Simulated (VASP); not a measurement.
# SiC (P6_3mc) in VASP: settings compared

Aim: see how the results for SiC move with the level of theory and the settings. Levels: revPBE+D4, revPBE+D3(BJ), PBEsol+D3(BJ), PBE+D3(BJ). Tasks: single point.

Program: VASP 6.6.1. These are calculated values, not measurements. Logs are shortened: lines on timing, memory, paths and dates and some standing lists are left out, and cuts for length are marked.

## Step 1: The cell of the first run

The structure is hexagonal, space group P6_3mc (No. 186). The conventional cell has a = 3.020 Å, b = 3.020 Å, c = 4.956 Å, α = 90.00°, β = 90.00°, γ = 120.00°. Within 2.5 Å of Si (site symmetry 3m) lie 4 C at 1.85 to 1.86 Å. C (site symmetry 3m) has 4 Si at 1.85 to 1.86 Å within 2.5 Å.

## Step 2: Single point, revPBE+D4 (9.79 Å³/atom)

The input, INCAR:

```
SYSTEM = SiC
PREC     = Accurate       ! precision mode
ENCUT    = 600            ! plane-wave cutoff, eV
EDIFF    = 1E-6           ! SCF threshold, eV
ISMEAR   = 0              ! smearing method
SIGMA    = 0.05           ! smearing width, eV
LREAL    = .False.        ! projectors in reciprocal space
LASPH    = .True.         ! aspherical terms in the spheres
NELM     = 120            ! most SCF steps
ALGO     = Normal         ! electronic algorithm
ISIF     = 2              ! what is computed and relaxed
LWAVE    = .False.        ! write WAVECAR
LCHARG   = .False.        ! write CHGCAR
GGA      = RE             ! functional
IVDW     = 13             ! dispersion correction
NBANDS   = 16             ! bands
GGA_COMPAT= .False.
```

The input, KPOINTS:

```
regular mesh
0
Gamma
  8 8 6
  0 0 0
```

The input, POSCAR:

```
SiC
1.0
    3.0199957023      0.0000000000      0.0000000000
   -1.5099978511      2.6153929975      0.0000000000
    0.0000000000      0.0000000000      4.9561189881
Si C
2 2
Direct
    0.3333333333      0.6666666667      0.0046486167
    0.6666666667      0.3333333333      0.5046486167
    0.3333333333      0.6666666667      0.3803513833
    0.6666666667      0.3333333333      0.8803513833
```

Potentials or basis: VASP PAW PBE potentials, release 64 (Si, C).

On the command line:

```bash
$ cat potpaw_PBE.64/Si/POTCAR potpaw_PBE.64/C/POTCAR > POTCAR
$ mpirun -np 1 vasp_std > vasp.out
```

OUTCAR:

```text
SYSTEM = SiC
   PREC = Accurate
   ENCUT = 600
   EDIFF = 1E-6
   ISMEAR = 0
   LREAL = .False.
   LASPH = .True.
   NELM = 120
   ISIF = 2
   GGA = RE
   IVDW = 13

 ion  position               nearest neighbor table
   1  0.333  0.667  0.005-   4 1.85   4 1.85   4 1.85   3 1.86   2 3.03   2 3.03   2 3.03   2 3.03
                             2 3.03   2 3.03
   2  0.667  0.333  0.505-   3 1.85   3 1.85   3 1.85   4 1.86   1 3.03   1 3.03   1 3.03   1 3.03
                             1 3.03   1 3.03
   3  0.333  0.667  0.380-   2 1.85   2 1.85   2 1.85   1 1.86
   4  0.667  0.333  0.880-   1 1.85   1 1.85   1 1.85   2 1.86

  LATTYP: Found a hexagonal cell.
 ALAT       =     3.0199957023
 C/A-ratio  =     1.6411013381

  Lattice vectors:

 A1 = (   3.0199957023,   0.0000000000,   0.0000000000)
 A2 = (  -1.5099978511,   2.6153929975,   0.0000000000)
 A3 = (   0.0000000000,   0.0000000000,   4.9561189881)

Analysis of symmetry for initial positions (statically):
=====================================================================
 Subroutine PRICEL returns:
 Original cell was already a primitive cell.

 Routine SETGRP: Setting up the symmetry group for a
 hexagonal supercell.

 Subroutine GETGRP returns: Found 12 space group operations
 (whereof  6 operations were pure point group operations)
 out of a pool of 24 trial point group operations.

The static configuration has the point symmetry C_3v.
 The point group associated with its full space group is C_6v.

Analysis of symmetry for dynamics (positions and initial velocities):
=====================================================================
 Subroutine PRICEL returns:
 Original cell was already a primitive cell.

 Routine SETGRP: Setting up the symmetry group for a
 hexagonal supercell.

 Subroutine GETGRP returns: Found 12 space group operations
 (whereof  6 operations were pure point group operations)
 out of a pool of 24 trial point group operations.

The dynamic configuration has the point symmetry C_3v.
 The point group associated with its full space group is C_6v.

 Subroutine INISYM returns: Found 12 space group operations
 (whereof  6 operations are pure point group operations),
 and found     1 'primitive' translations

----------------------------------------------------------------------------------------

                                     Primitive cell

  volume of cell :      39.1458

  direct lattice vectors                    reciprocal lattice vectors
     3.019995702  0.000000000  0.000000000     0.331126299  0.191175858  0.000000000
    -1.509997851  2.615392997  0.000000000     0.000000000  0.382351716  0.000000000
     0.000000000  0.000000000  4.956118988     0.000000000  0.000000000  0.201770781

  length of vectors
     3.019995702  3.019995702  4.956118988     0.382351716  0.382351716  0.201770781

  position of ions in fractional coordinates (direct lattice)
     0.333333333  0.666666667  0.004648617
     0.666666667  0.333333333  0.504648617
     0.333333333  0.666666667  0.380351383
     0.666666667  0.333333333  0.880351383

  ion indices of the primitive-cell ions
   primitive index   ion index
                 1           1
                 2           2
                 3           3
                 4           4

----------------------------------------------------------------------------------------

 KPOINTS: regular mesh

Automatic generation of k-mesh.
 Grid dimensions read from file:
 generate k-points for:    8    8    6

 Generating k-lattice:

  Cartesian coordinates                     Fractional coordinates (reciprocal lattice)
     0.041390787  0.023896982  0.000000000     0.125000000 -0.000000000  0.000000000
     0.000000000  0.047793964  0.000000000     0.000000000  0.125000000  0.000000000
     0.000000000  0.000000000  0.033628464     0.000000000  0.000000000  0.166666667

  Length of vectors
     0.047793964  0.047793964  0.033628464

  Shift w.r.t. Gamma in fractional coordinates (k-lattice)
     0.000000000  0.000000000  0.000000000

 Subroutine IBZKPT returns following result:
 ===========================================

 Found     40 irreducible k-points:

 Following reciprocal coordinates:
            Coordinates               Weight
  0.000000  0.000000  0.000000      1.000000
  0.125000 -0.000000  0.000000      6.000000
  0.250000 -0.000000  0.000000      6.000000
  0.375000 -0.000000  0.000000      6.000000
  0.500000 -0.000000  0.000000      3.000000
  0.125000  0.125000  0.000000      6.000000
[... 16 lines left out ...]
  0.250000 -0.000000  0.333333     12.000000
  0.375000 -0.000000  0.333333     12.000000
 [... further k-points ...]
   k-points           NKPTS =     40   k-points in BZ     NKDIM =     40   number of bands    NBANDS=     16
   number of dos      NEDOS =    301   number of ions     NIONS =      4
   total plane-waves  NPLWV =  23040
   dimension x,y,z NGX =    24 NGY =   24 NGZ =   40
   dimension x,y,z NGXF=    48 NGYF=   48 NGZF=   80
   ions per type =               2   2
   NGX,Y,Z   is equivalent  to a cutoff of  13.21, 13.21, 13.42 a.u.
   NGXF,Y,Z  is equivalent  to a cutoff of  26.42, 26.42, 26.83 a.u.
 SYSTEM =  SiC
   PREC   = accura    normal or accurate (medium, high low for compatibility)
   ISTART =      0    job   : 0-new  1-cont  2-samecut
   ICHARG =      2    charge: 1-file 2-atom 10-const
   ISPIN  =      1    spin polarized calculation?
   LNONCOLLINEAR =      F non collinear calculations
   LSORBIT =      F    spin-orbit coupling
   LASPH  =      T    aspherical Exc in radial PAW
   ENCUT  =  600.0 eV  44.10 Ry    6.64 a.u.   6.03  6.03  9.90*2*pi/ulx,y,z
   NELM   =    120;   NELMIN=  2; NELMDL= -5     # of ELM steps
   EDIFF  = 0.1E-05   stopping-criterion for ELM
   LREAL  =      F    real-space projection
   EDIFFG = 0.1E-04   stopping-criterion for IOM
   NSW    =      0    number of steps for IOM
   IBRION =     -1    ionic relax: 0-MD 1-quasi-New 2-CG
   NFREE  =      0    steps in history (QN), initial steepest desc. (CG)
   ISIF   =      2    stress and relaxation
   ISYM   =      2    0-nonsym 1-usesym 2-fastsym
   POTIM  = 0.5000    time-step for ionic-motion
   TEBEG  =    0.0;   TEEND  =   0.0 temperature during run
   PSTRESS=    0.0 pullay stress
   NELECT =      16.0000    total number of electrons
   NUPDOWN=      -1.0000    fix difference up-down
   EMIN   =  10.00;   EMAX   =-10.00  energy-range for DOS
   EFERMI =   0.00;   METHOD = LEGACY
   ISMEAR =     0;   SIGMA  =   0.05  broadening in eV -4-tet -1-fermi 0-gaus
   EFERMI_NEDOS =   21; number of points for ismear=-14 and -15
   IALGO  =     38    algorithm
   IMIX   =      4    mixing-type and parameters
     AMIX     =   0.40;   BMIX     =  1.00
     AMIX_MAG =   1.60;   BMIX_MAG =  1.00
  volume/ion in A,a.u.               =       9.79        66.04
  Fermi-wavevector in a.u.,A,eV,Ry     =   1.214935  2.295895 20.083122  1.476068
  Thomas-Fermi vector in A             =   2.350339
   LORBIT       =      0    0 simple, 1 ext, 2 COOP (PROOUT), +10 PAW based schemes
   GGA     = RE    functional components
   LHFCALC =     F    Hartree Fock is set to
   AEXX    =    0.0000 exact exchange contribution
   IVDW    =    13    specifies the selected vdW correction
   LEPSILON=     F    determine dielectric tensor
   LRPA    =     F    only Hartree local field effects (RPA)
 non-spin polarized calculation
 Gauss-broadening in eV      SIGMA  =   0.05
  energy-cutoff  :      600.00
  volume of cell :       39.15
 maximum number of plane-waves:      1330
   NGX = 13   NGY = 13   NGZ = 19

 number of electron      15.9999998 magnetization

 Free energy of the ion-electron system (eV)
  ---------------------------------------------------
  ext. energy  EPLUGINS =         0.00000000
  ---------------------------------------------------
  free energy    TOTEN  =       -28.70649056 eV

  energy without entropy =      -28.70649056  energy(sigma->0) =      -28.70649056

 E-fermi :   9.1857     XC(G=0): -11.5485

 val. band max:        8.9656490662   @ k =   0.0000   0.0000   0.0000
 cond. band min:      11.4286423904   @ k =   0.3750   0.2500   0.0000
 fundamental gap:      2.4629933242
 Fermi energy:         9.1857402013

 k-point     1 :       0.0000    0.0000    0.0000
  band No.  band energies     occupation
      1      -7.0672      2.00000
      2      -3.3037      2.00000
      3      -0.0462      2.00000
      4       7.6276      2.00000
      5       7.6276      2.00000
      6       8.8481      2.00000
[... 8 lines left out ...]
     15      18.3406      0.00000
     16      20.5659      0.00000

 k-point     2 :       0.1250   -0.0000    0.0000
  band No.  band energies     occupation
      1      -6.7850      2.00000
      2      -3.0655      2.00000
      3       0.2180      2.00000
      4       6.2161      2.00000
      5       7.1734      2.00000
      6       8.0064      2.00000
[... 8 lines left out ...]
     15      18.9281      0.00000
     16      19.0508      0.00000

 k-point     3 :       0.2500   -0.0000    0.0000
  band No.  band energies     occupation
      1      -5.9561      2.00000
      2      -2.4091      2.00000
      3       0.9566      2.00000
      4       3.6939      2.00000
      5       5.9808      2.00000
      6       6.3676      2.00000
[... 8 lines left out ...]
     15      19.4218      0.00000
     16      20.0870      0.00000

 k-point     4 :       0.3750   -0.0000    0.0000
  band No.  band energies     occupation
      1      -4.6673      2.00000
      2      -1.7404      2.00000
      3       1.2058      2.00000
      4       2.5184      2.00000
      5       3.8622      2.00000
      6       5.7580      2.00000
[... 8 lines left out ...]
     15      20.7284      0.00000
     16      21.6470      0.00000

 k-point     5 :       0.5000   -0.0000    0.0000
  band No.  band energies     occupation
      1      -3.5716      2.00000
      2      -2.0878      2.00000
      3       1.0581      2.00000
      4       2.5467      2.00000
      5       3.3455      2.00000
      6       5.5275      2.00000
[... 8 lines left out ...]
     15      19.8831      0.00000
     16      21.8703      0.00000

 k-point     6 :       0.1250    0.1250    0.0000
  band No.  band energies     occupation
      1      -6.2288      2.00000
      2      -2.6150      2.00000
      3       0.7250      2.00000
      4       4.6651      2.00000
      5       5.8005      2.00000
      6       7.0947      2.00000
[... 8 lines left out ...]
     15      19.2145      0.00000
     16      19.6228      0.00000
[... 267 lines left out ...]
 k-point    21 :       0.0000    0.0000    0.3333
  band No.  band energies     occupation
      1      -6.5046      2.00000
      2      -4.9061      2.00000
      3       2.4499      2.00000
      4       6.4103      2.00000
      5       7.9247      2.00000
      6       7.9247      2.00000
[... 8 lines left out ...]
     15      17.4262      0.00000
     16      19.6621      0.00000

 k-point    22 :       0.1250   -0.0000    0.3333
  band No.  band energies     occupation
      1      -6.2258      2.00000
      2      -4.6404      2.00000
      3       2.6341      2.00000
      4       6.2613      2.00000
      5       6.6583      2.00000
      6       7.5167      2.00000
[... 8 lines left out ...]
     15      18.0868      0.00000
     16      20.0394      0.00000

 k-point    23 :       0.2500   -0.0000    0.3333
  band No.  band energies     occupation
      1      -5.4091      2.00000
      2      -3.8736      2.00000
      3       2.7867      2.00000
      4       4.5369      2.00000
      5       4.8382      2.00000
      6       6.7618      2.00000
[... 8 lines left out ...]
     15      19.7583      0.00000
     16      20.4696      0.00000

 k-point    24 :       0.3750   -0.0000    0.3333
  band No.  band energies     occupation
      1      -4.1533      2.00000
      2      -2.7822      2.00000
      3       1.1994      2.00000
      4       2.4942      2.00000
      5       4.8065      2.00000
      6       6.1762      2.00000
[... 8 lines left out ...]
     15      21.2150      0.00000
     16      21.6056      0.00000

 [... further k-points ...]

------------------------ aborting loop because EDIFF is reached ----------------------------------------

  DFT-D4 for vdW energy calculation

  Edisp (eV):   -2.71506

  FORCE on cell =-STRESS in cart. coord.  units (eV):
  Direction    XX          YY          ZZ          XY          YZ          ZX
  --------------------------------------------------------------------------------------
  -------------------------------------------------------------------------------------
  Total       2.26720     2.26720     2.24713     0.00000    -0.00000     0.00000
  in kB      92.79314    92.79314    91.97156     0.00000    -0.00000     0.00000
  external pressure =       92.52 kB  Pullay stress =        0.00 kB

 VOLUME and BASIS-vectors are now :
 -----------------------------------------------------------------------------
  energy-cutoff  :      600.00
  volume of cell :       39.15
      direct lattice vectors                 reciprocal lattice vectors
     3.019995702  0.000000000  0.000000000     0.331126299  0.191175858  0.000000000
    -1.509997851  2.615392997  0.000000000     0.000000000  0.382351716  0.000000000
     0.000000000  0.000000000  4.956118988     0.000000000  0.000000000  0.201770781

 POSITION                                       TOTAL-FORCE (eV/Angst)
 -----------------------------------------------------------------------------------
     -0.00000      1.74360      0.02304         0.000000      0.000000      0.007170
      1.51000      0.87180      2.50110        -0.000000      0.000000      0.007170
     -0.00000      1.74360      1.88507         0.000000     -0.000000     -0.007170
      1.51000      0.87180      4.36313        -0.000000      0.000000     -0.007170
 -----------------------------------------------------------------------------------
    total drift:                               -0.000000      0.000000     -0.000287

  FREE ENERGIE OF THE ION-ELECTRON SYSTEM (eV)
  ---------------------------------------------------
  free  energy   TOTEN  =       -31.4215554632 eV

  energy  without entropy=      -31.4215554632  energy(sigma->0) =      -31.42155546
```

Run time: 18 s. Hardware: 1 thread of Intel Xeon Platinum 8259CL at 2.50GHz (Skylake/Cascade Lake), shared host; peak memory 0.17 GiB.

Results:

| Quantity | Value |
| --- | --- |
| Free energy | -31.4216 eV |
| Pressure | 9.3 GPa |
| Largest force | 0.007 eV/Å |
| Band gap on the k mesh | 2.46 eV (least direct gap 4.10 eV) |
| Dispersion energy per atom | -0.679 eV |

Forces on the atoms (eV/Å):
```
Si   0.000  0.000  0.007
Si   0.000  0.000  0.007
C    0.000  0.000 -0.007
C    0.000  0.000 -0.007
```

Caveat: the cell stands under pressure; the PAW data sets were made with another functional, which shifts forces and pressure a little. A k mesh can miss the band edges.

(Continued in part 2 of 2.)
